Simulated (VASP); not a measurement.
Set up this calculation in VASP 6.6.1, as the native input.

```yaml
Task: single point
Functional: PBEsol
Potentials_or_basis: VASP PAW PBE potentials, release 64 (Sn_d, O)
Cutoff: 520 eV
k_mesh: 12 × 12 × 10
Occupations: gaussian, width 0.15 eV
Spin: no spin polarisation
Dipole_correction: no
Further_INCAR_settings: ALGO = Fast; EDIFF = 1e-06; NBANDS = 28
```

The structure of SnO lies in POSCAR:

```
SnO
1.0
    3.6737695193      0.0000000000      0.0000000000
    0.0000000000      3.6737695193      0.0000000000
    0.0000000000      0.0000000000      5.5018372321
Sn O
2 2
Direct
    0.0000000000      0.5000000000      0.2425296443
    0.5000000000      0.0000000000      0.7574703557
    0.0000000000      0.0000000000      0.0000000000
    0.5000000000      0.5000000000      0.0000000000
```

These files were run (other wordings do the same):

INCAR

```
PREC = Accurate
ENCUT = 520
EDIFF = 1E-6
ISMEAR = 0
SIGMA = 0.15
LREAL = False
LASPH = True
NELM = 100
ALGO = Fast
ISIF = 2
LWAVE = False
LCHARG = False
GGA = PS
NBANDS = 28
```

KPOINTS

```
Automatic mesh
0
Gamma
  12 12 10
```

Potentials or basis: VASP PAW PBE potentials, release 64 (Sn_d, O).

Run with:

```bash
$ cat potpaw_PBE.64/Sn_d/POTCAR potpaw_PBE.64/O/POTCAR > POTCAR
$ mpirun -np 1 vasp_std > vasp.out
```

It gave:

* Pressure: -4.6 GPa
* Largest force: 2.312 eV/Å
* Band gap on the k mesh: zero (bands 20 and 21 overlap by 0.18 eV)

Caveat: the stress differs along the axes, from -15 to 1 GPa; semilocal functionals underestimate gaps, and a narrow one can read as zero; the PAW data sets were made with another functional, which shifts forces and pressure a little; spin-orbit coupling is left out, which moves the levels of the heavy elements.

Run time: 6.4 min on 1 thread of Oxide Virtual Turin-like Processor, with other jobs on the host, peak memory 0.35 GiB.
